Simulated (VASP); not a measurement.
# Mn: single point with PBE

Mn:

```
Mn
1.0
     2.28742    0.00000    0.00000
     0.00000    2.28742    0.00000
     0.00000    0.00000    2.28742
Mn
1
Direct
  0.00000 0.00000 0.00000
```

This isn't the form of Mn at room conditions, which is a 58-atom cubic cell.

| Item | Value |
| --- | --- |
| Program | VASP 6.6.1 |
| Task | single point |
| Functional | PBE |
| Potentials or basis | VASP PAW PBE potentials, release 64 (Mn_pv) |
| Cutoff | 520 eV |
| k mesh | 22 × 22 × 22 |
| Occupations | fermi-dirac, width 0.05 eV |
| Spin | collinear spin, ferromagnetic start |
| Starting moments | [0.44] μB |
| Dipole correction | no |
| Further INCAR settings | ALGO = Normal; EDIFF = 1e-06; NBANDS = 16 |

```
Pressure                                              : -1.2 GPa
Net moment                                            : 0.00 μB per cell
Valence electrons inside the program's atomic spheres : Mn 11.99
```

Levels at points of the mesh, in eV from the Fermi level:
Spin up:
```csv
k point,band 2,band 3,band 4,band 5,band 6,band 7,band 8,band 9,band 10,band 11
"(0.00, 0.00, 0.00)",-47.73,-47.73,-7.98,-3.65,-3.65,1.63,1.63,1.63,20.29,20.29
"(0.50, 0.00, 0.00)",-47.66,-47.66,-3.62,-2.94,-1.05,-0.17,-0.17,1.79,6.56,22.38
"(0.50, 0.50, 0.00)",-48.47,-47.59,-4.88,-2.26,0.22,0.22,2.83,6.02,6.02,12.66
"(0.50, 0.50, 0.50)",-48.36,-48.36,-3.36,-3.36,-3.36,2.93,2.93,11.95,14.01,14.01
```
Spin down:
| k point | band 4 | band 5 | band 6 | band 7 | band 8 | band 9 |
| --- | --- | --- | --- | --- | --- | --- |
| (0.00, 0.00, 0.00) | -7.98 | -3.65 | -3.65 | 1.63 | 1.63 | 1.63 |
| (0.50, 0.00, 0.00) | -3.62 | -2.94 | -1.05 | -0.17 | -0.17 | 1.79 |
| (0.50, 0.50, 0.00) | -4.88 | -2.26 | 0.22 | 0.22 | 2.83 | 6.02 |
| (0.50, 0.50, 0.50) | -3.36 | -3.36 | -3.36 | 2.93 | 2.93 | 11.95 |

Run time: 94 s on 1 thread of Intel(R) Xeon(R) 6975P-C (Granite Rapids), with other jobs on the host, peak memory 0.21 GiB.
